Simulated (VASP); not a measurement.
# CuNi3 (I4/mmm) in VASP: a series of runs

The runs below take CuNi3 through single point, with PBEsol.

Program: VASP 6.6.1. These are calculated values, not measurements. Logs are shortened: lines on timing, memory, paths and dates and some standing lists are left out, and cuts for length are marked.

### 1 The cell of the first run

Symmetry: I4/mmm, No. 139, tetragonal system. Conventional cell: a = 3.489 Å, b = 3.489 Å, c = 6.892 Å, α = 90.00°, β = 90.00°, γ = 90.00°. Within 3.2 Å of Cu (site symmetry 4/mmm) lie 12 Ni at 2.45 to 2.47 Å. Ni (site symmetry 4/mmm) has 8 Ni at 2.45 Å and 4 Cu at 2.47 Å within 3.2 Å. Ni (site symmetry -4m2) has 4 Cu at 2.45 Å and 8 Ni at 2.45 to 2.47 Å within 3.2 Å.

### 2 Single point, PBEsol, collinear spin, ferromagnetic start (10.49 Å³/atom)

The input, INCAR:

```
ALGO = Normal
EDIFF = 1E-6
ENCUT = 520
GGA = PS
ISIF = 2
ISMEAR = -1
ISPIN = 2
LASPH = T
LCHARG = T
LELF = T
LMAXMIX = 4
LORBIT = 11
LREAL = F
LVHAR = T
LWAVE = F
MAGMOM = 0.6 1 1 1
NBANDS = 32
NELM = 150
PREC = Accurate
SIGMA = 0.05
```

The input, KPOINTS:

```
k-points
0
Gamma
  11 11 11
```

The input, POSCAR:

```
CuNi3
1.0
   -1.7444248282      1.7444248282      3.4458947908
    1.7444248282     -1.7444248282      3.4458947908
    1.7444248282      1.7444248282     -3.4458947908
Cu Ni
1 3
Direct
    0.0000000000      0.0000000000      0.0000000000
    0.5000000000      0.5000000000      0.0000000000
    0.2500000000      0.7500000000      0.5000000000
    0.7500000000      0.2500000000      0.5000000000
```

Potentials or basis: VASP PAW PBE potentials, release 64 (Cu, Ni).

Command:

```sh
> cat potpaw_PBE.64/Cu/POTCAR potpaw_PBE.64/Ni/POTCAR > POTCAR
> mpirun -np 1 vasp_std > vasp.out
```

OUTCAR:

```text
EDIFF = 1E-6
   ENCUT = 520
   GGA = PS
   ISIF = 2
   ISMEAR = -1
   ISPIN = 2
   LASPH = T
   LORBIT = 11
   LREAL = F
   NELM = 150
   PREC = Accurate

 ion  position               nearest neighbor table
   1  0.000  0.000  0.000-   4 2.45   3 2.45   3 2.45   4 2.45   3 2.45   4 2.45   4 2.45   3 2.45
                             2 2.47   2 2.47   2 2.47   2 2.47
   2  0.500  0.500  0.000-   3 2.45   4 2.45   3 2.45   4 2.45   3 2.45   4 2.45   3 2.45   4 2.45
                             1 2.47   1 2.47   1 2.47   1 2.47
   3  0.250  0.750  0.500-   1 2.45   2 2.45   1 2.45   2 2.45   1 2.45   2 2.45   1 2.45   2 2.45
                             4 2.47   4 2.47   4 2.47   4 2.47
   4  0.750  0.250  0.500-   2 2.45   1 2.45   1 2.45   2 2.45   1 2.45   2 2.45   2 2.45   1 2.45
                             3 2.47   3 2.47   3 2.47   3 2.47

  LATTYP: Found a body centered tetragonal cell.
 ALAT       =     3.4888496564
 C/A-ratio  =     1.9753759148

  Lattice vectors:

 A1 = (  -1.7444248282,   1.7444248282,   3.4458947908)
 A2 = (   1.7444248282,  -1.7444248282,   3.4458947908)
 A3 = (   1.7444248282,   1.7444248282,  -3.4458947908)

Analysis of symmetry for initial positions (statically):
=====================================================================
 Subroutine PRICEL returns:
 Original cell was already a primitive cell.

 Routine SETGRP: Setting up the symmetry group for a
 body centered tetragonal supercell.

 Subroutine GETGRP returns: Found 16 space group operations
 (whereof 16 operations were pure point group operations)
 out of a pool of 16 trial point group operations.

The static configuration has the point symmetry D_4h.

Analysis of symmetry for dynamics (positions and initial velocities):
=====================================================================
 Subroutine PRICEL returns:
 Original cell was already a primitive cell.

 Routine SETGRP: Setting up the symmetry group for a
 body centered tetragonal supercell.

 Subroutine GETGRP returns: Found 16 space group operations
 (whereof 16 operations were pure point group operations)
 out of a pool of 16 trial point group operations.

The dynamic configuration has the point symmetry D_4h.

Analysis of structural, dynamic, and magnetic symmetry:
=====================================================================
 Subroutine PRICEL returns:
 Original cell was already a primitive cell.

 Routine SETGRP: Setting up the symmetry group for a
 body centered tetragonal supercell.

 Subroutine GETGRP returns: Found 16 space group operations
 (whereof 16 operations were pure point group operations)
 out of a pool of 16 trial point group operations.

The overall configuration has the point symmetry D_4h.

 Subroutine INISYM returns: Found 16 space group operations
 (whereof 16 operations are pure point group operations),
 and found     1 'primitive' translations

----------------------------------------------------------------------------------------

                                     Primitive cell

  volume of cell :      41.9437

  direct lattice vectors                    reciprocal lattice vectors
    -1.744424828  1.744424828  3.445894791     0.000000000  0.286627427  0.145100193
     1.744424828 -1.744424828  3.445894791     0.286627427  0.000000000  0.145100193
     1.744424828  1.744424828 -3.445894791     0.286627427  0.286627427  0.000000000

  length of vectors
     4.237950787  4.237950787  4.237950787     0.321262117  0.321262117  0.405352395

  position of ions in fractional coordinates (direct lattice)
     0.000000000  0.000000000  0.000000000
     0.500000000  0.500000000  0.000000000
     0.250000000  0.750000000  0.500000000
     0.750000000  0.250000000  0.500000000

  ion indices of the primitive-cell ions
   primitive index   ion index
                 1           1
                 2           2
                 3           3
                 4           4

----------------------------------------------------------------------------------------

 KPOINTS: k-points

Automatic generation of k-mesh.
 Grid dimensions read from file:
 generate k-points for:   11   11   11

 Generating k-lattice:

  Cartesian coordinates                     Fractional coordinates (reciprocal lattice)
     0.000000000  0.026057039  0.013190927     0.090909091 -0.000000000  0.000000000
     0.026057039  0.000000000  0.013190927    -0.000000000  0.090909091  0.000000000
     0.026057039  0.026057039  0.000000000     0.000000000  0.000000000  0.090909091

  Length of vectors
     0.029205647  0.029205647  0.036850218

  Shift w.r.t. Gamma in fractional coordinates (k-lattice)
     0.000000000  0.000000000  0.000000000

 Subroutine IBZKPT returns following result:
 ===========================================

 Found    126 irreducible k-points:

 Following reciprocal coordinates:
            Coordinates               Weight
  0.000000  0.000000  0.000000      1.000000
  0.090909 -0.000000  0.000000      8.000000
  0.181818  0.000000  0.000000      8.000000
  0.272727  0.000000  0.000000      8.000000
  0.363636  0.000000 -0.000000      8.000000
  0.454545 -0.000000  0.000000      8.000000
[... 16 lines left out ...]
 -0.272727  0.181818  0.000000     16.000000
 -0.181818  0.181818  0.000000      4.000000
 [... further k-points ...]
   k-points           NKPTS =    126   k-points in BZ     NKDIM =    126   number of bands    NBANDS=     32
   number of dos      NEDOS =    301   number of ions     NIONS =      4
   total plane-waves  NPLWV =  32768
   dimension x,y,z NGX =    32 NGY =   32 NGZ =   32
   dimension x,y,z NGXF=    64 NGYF=   64 NGZF=   64
   ions per type =               1   3
   NGX,Y,Z   is equivalent  to a cutoff of  12.55, 12.55, 12.55 a.u.
   NGXF,Y,Z  is equivalent  to a cutoff of  25.11, 25.11, 25.11 a.u.
 SYSTEM =  unknown system
   PREC   = accura    normal or accurate (medium, high low for compatibility)
   ISTART =      0    job   : 0-new  1-cont  2-samecut
   ICHARG =      2    charge: 1-file 2-atom 10-const
   ISPIN  =      2    spin polarized calculation?
   LNONCOLLINEAR =      F non collinear calculations
   LSORBIT =      F    spin-orbit coupling
   LASPH  =      T    aspherical Exc in radial PAW
   ENCUT  =  520.0 eV  38.22 Ry    6.18 a.u.   7.88  7.88  7.88*2*pi/ulx,y,z
   NELM   =    150;   NELMIN=  2; NELMDL= -5     # of ELM steps
   EDIFF  = 0.1E-05   stopping-criterion for ELM
   LREAL  =      F    real-space projection
   EDIFFG = 0.1E-04   stopping-criterion for IOM
   NSW    =      0    number of steps for IOM
   IBRION =     -1    ionic relax: 0-MD 1-quasi-New 2-CG
   NFREE  =      0    steps in history (QN), initial steepest desc. (CG)
   ISIF   =      2    stress and relaxation
   ISYM   =      2    0-nonsym 1-usesym 2-fastsym
   POTIM  = 0.5000    time-step for ionic-motion
   TEBEG  =    0.0;   TEEND  =   0.0 temperature during run
   PSTRESS=    0.0 pullay stress
   NELECT =      41.0000    total number of electrons
   NUPDOWN=      -1.0000    fix difference up-down
   EMIN   =  10.00;   EMAX   =-10.00  energy-range for DOS
   EFERMI =   0.00;   METHOD = LEGACY
   ISMEAR =    -1;   SIGMA  =   0.05  broadening in eV -4-tet -1-fermi 0-gaus
   EFERMI_NEDOS =   21; number of points for ismear=-14 and -15
   IALGO  =     38    algorithm
   IMIX   =      4    mixing-type and parameters
     AMIX     =   0.40;   BMIX     =  1.00
     AMIX_MAG =   1.60;   BMIX_MAG =  1.00
  volume/ion in A,a.u.               =      10.49        70.76
  Fermi-wavevector in a.u.,A,eV,Ry     =   1.624728  3.070290 35.915848  2.639740
  Thomas-Fermi vector in A             =   2.717967
   LORBIT       =     11    0 simple, 1 ext, 2 COOP (PROOUT), +10 PAW based schemes
   GGA     = PS    functional components
   LHFCALC =     F    Hartree Fock is set to
   AEXX    =    0.0000 exact exchange contribution
   IVDW    =     0    specifies the selected vdW correction
   LEPSILON=     F    determine dielectric tensor
   LRPA    =     F    only Hartree local field effects (RPA)
 spin polarized calculation
  energy-cutoff  :      520.00
  volume of cell :       41.94
 maximum number of plane-waves:      1156
   NGX = 15   NGY = 15   NGZ = 15

 number of electron      41.0000030 magnetization       1.4717752

 Free energy of the ion-electron system (eV)
  ---------------------------------------------------
  ext. energy  EPLUGINS =         0.00000000
  ---------------------------------------------------
  free energy    TOTEN  =       -22.61874858 eV

  energy without entropy =      -22.57845152  energy(sigma->0) =      -22.59860005

 E-fermi :   9.3781     XC(G=0): -13.6414

 val. band max:        9.3772746339   @ k =  -0.2727  -0.2727   0.1818
 cond. band min:       9.3840590466   @ k =   0.1818   0.1818   0.0000
 fundamental gap:      0.0067844127
 Fermi energy:         9.3781368742

 spin component 1

 k-point     1 :       0.0000    0.0000    0.0000
  band No.  band energies     occupation
      1      -0.0492      1.00000
      2       4.4850      1.00000
      3       5.0049      1.00000
      4       5.2145      1.00000
      5       5.6225      1.00000
      6       5.8858      1.00000
[... 829 lines left out ...]
     31      23.8967      0.00000
     32      24.4398      0.00000

 [... further k-points ...]

 spin component 2

 k-point     1 :       0.0000    0.0000    0.0000
  band No.  band energies     occupation
      1      -0.0594      1.00000
      2       4.6549      1.00000
      3       5.2519      1.00000
      4       5.3449      1.00000
      5       5.9004      1.00000
      6       6.0079      1.00000
[... 829 lines left out ...]
     31      23.9334      0.00000
     32      24.5490      0.00000

 [... further k-points ...]

------------------------ aborting loop because EDIFF is reached ----------------------------------------

  FORCE on cell =-STRESS in cart. coord.  units (eV):
  Direction    XX          YY          ZZ          XY          YZ          ZX
  --------------------------------------------------------------------------------------
  -------------------------------------------------------------------------------------
  Total        0.4572592      0.4572592      0.6493893      0.0000000      0.0000000      0.0000000
  in kB       17.4665235     17.4665235     24.8055674      0.0000000      0.0000000      0.0000000
  external PRESSURE =      19.9128714 kB  Pullay stress =       0.0000000 kB

 VOLUME and BASIS-vectors are now :
 -----------------------------------------------------------------------------
  energy-cutoff  :      520.00
  volume of cell :       41.94
      direct lattice vectors                 reciprocal lattice vectors
    -1.744424828  1.744424828  3.445894791     0.000000000  0.286627427  0.145100193
     1.744424828 -1.744424828  3.445894791     0.286627427  0.000000000  0.145100193
     1.744424828  1.744424828 -3.445894791     0.286627427  0.286627427  0.000000000

 POSITION                                       TOTAL-FORCE (eV/Angst)
 -----------------------------------------------------------------------------------
      0.00000      0.00000      0.00000        -0.000000      0.000000     -0.000000
      0.00000      0.00000      3.44589        -0.000000      0.000000     -0.000000
      1.74442     -0.00000      1.72295        -0.000000      0.000000     -0.000000
     -0.00000      1.74442      1.72295         0.000000     -0.000000      0.000000
 -----------------------------------------------------------------------------------
    total drift:                               -0.000000     -0.000000     -0.000000

  FREE ENERGIE OF THE ION-ELECTRON SYSTEM (eV)
  ---------------------------------------------------
  free  energy   TOTEN  =       -22.6187485848 eV

  energy  without entropy=      -22.5784515231  energy(sigma->0) =      -22.59860005

 total charge

# of ion       s       p       d       tot
------------------------------------------
    1        0.503   0.493   9.155  10.152
    2        0.507   0.528   8.348   9.383
    3        0.509   0.520   8.362   9.391
    4        0.509   0.520   8.362   9.391
--------------------------------------------------
tot          2.028   2.060  34.227  38.316

 magnetization (x)

# of ion       s       p       d       tot
------------------------------------------
    1       -0.007  -0.016   0.031   0.008
    2       -0.001  -0.017   0.531   0.513
    3       -0.004  -0.014   0.505   0.487
    4       -0.004  -0.014   0.505   0.487
--------------------------------------------------
tot         -0.017  -0.061   1.571   1.494
```

Run time: 6.3 min. Hardware: 1 thread of Intel Xeon (Emerald Rapids), shared host; peak memory 0.38 GiB.

What came out:

```yaml
Free_energy: -22.6187 eV
Pressure: 2.0 GPa
Net_moment: 1.47 μB per cell
Site_moments: Cu +0.01; Ni +0.51, +0.49 (each value once) μB
Valence_electrons_inside_the_program's_atomic_spheres: Cu 10.15; Ni 9.38, 9.39 (each value once)
```

Stress tensor (GPa, compression positive):
```
1.75 0.00 0.00
0.00 1.75 0.00
0.00 0.00 2.48
```

Levels at points of the mesh, in eV from the Fermi level:
Spin up:
```
           k point  band 18  band 19  band 20  band 21  band 22  band 23  band 24  band 25
(0.00, 0.00, 0.00)    -0.47    -0.41    -0.41    -0.20     2.50     7.73     7.73     7.79
```
Spin down:
| k point | band 17 | band 18 | band 19 | band 20 | band 21 | band 22 | band 23 | band 24 |
| --- | --- | --- | --- | --- | --- | --- | --- | --- |
| (0.00, 0.00, 0.00) | -0.29 | -0.04 | 0.15 | 0.15 | 0.49 | 2.49 | 7.86 | 7.86 |

Caveat: the PAW data sets were made with another functional, which shifts forces and pressure a little.

### 3 Single point, PBEsol, collinear spin, ferromagnetic start (11.34 Å³/atom)

This run uses another cell than the first one, of 11.34 Å³/atom.

The input, INCAR:

```
SYSTEM = CuNi3
PREC = Accurate ; ENCUT = 520
EDIFF = 1E-6 ; ISMEAR = -1
SIGMA = 0.05 ; LREAL = .FALSE.
LASPH = .TRUE. ; NELM = 150
ALGO = Normal ; ISIF = 2
LWAVE = .FALSE. ; LCHARG = .FALSE.
ISPIN = 2 ; MAGMOM = 0.6 1 1 1
LORBIT = 11 ; LMAXMIX = 4
GGA = PS ; NBANDS = 32
```

The input, KPOINTS:

```
regular mesh
0
G
  11 11 11
  0 0 0
```

The input, POSCAR:

```
CuNi3
1.0
   -1.7906561110      1.7906561110      3.5372189532
    1.7906561110     -1.7906561110      3.5372189532
    1.7906561110      1.7906561110     -3.5372189532
Cu Ni
1 3
Direct
    0.0000000000      0.0000000000      0.0000000000
    0.5000000000      0.5000000000      0.0000000000
    0.2500000000      0.7500000000      0.5000000000
    0.7500000000      0.2500000000      0.5000000000
```

Potentials or basis: VASP PAW PBE potentials, release 64 (Cu, Ni).

Command:

```sh
> cat potpaw_PBE.64/Cu/POTCAR potpaw_PBE.64/Ni/POTCAR > POTCAR
> mpirun -np 1 vasp_std > vasp.out
```

It took 6.4 min on 1 thread of Intel Xeon 8481C, shared host; peak memory 0.4 GiB.

Results (log left out):

```yaml
Free_energy: -22.5006 eV
Pressure: -12.3 GPa
Net_moment: 1.55 μB per cell
Site_moments: Cu +0.01; Ni +0.55, +0.52 (each value once) μB
Valence_electrons_inside_the_program's_atomic_spheres: Cu 10.04; Ni 9.24, 9.25 (each value once)
```

Stress tensor (GPa, compression positive):
```
-12.48   0.00   0.00
  0.00 -12.48   0.00
  0.00   0.00 -11.88
```

Levels at points of the mesh, in eV from the Fermi level:
Spin up:
| k point | band 18 | band 19 | band 20 | band 21 | band 22 | band 23 | band 24 | band 25 |
| --- | --- | --- | --- | --- | --- | --- | --- | --- |
| (0.00, 0.00, 0.00) | -0.49 | -0.45 | -0.45 | -0.27 | 2.46 | 7.31 | 7.31 | 7.37 |
Spin down:
```csv
k point,band 16,band 17,band 18,band 19,band 20,band 21,band 22,band 23,band 24,band 25
"(0.00, 0.00, 0.00)",-0.56,-0.28,-0.03,0.14,0.14,0.45,2.45,7.44,7.44,7.48
```

Caveat: the cell stands under tension; the PAW data sets were made with another functional, which shifts forces and pressure a little.
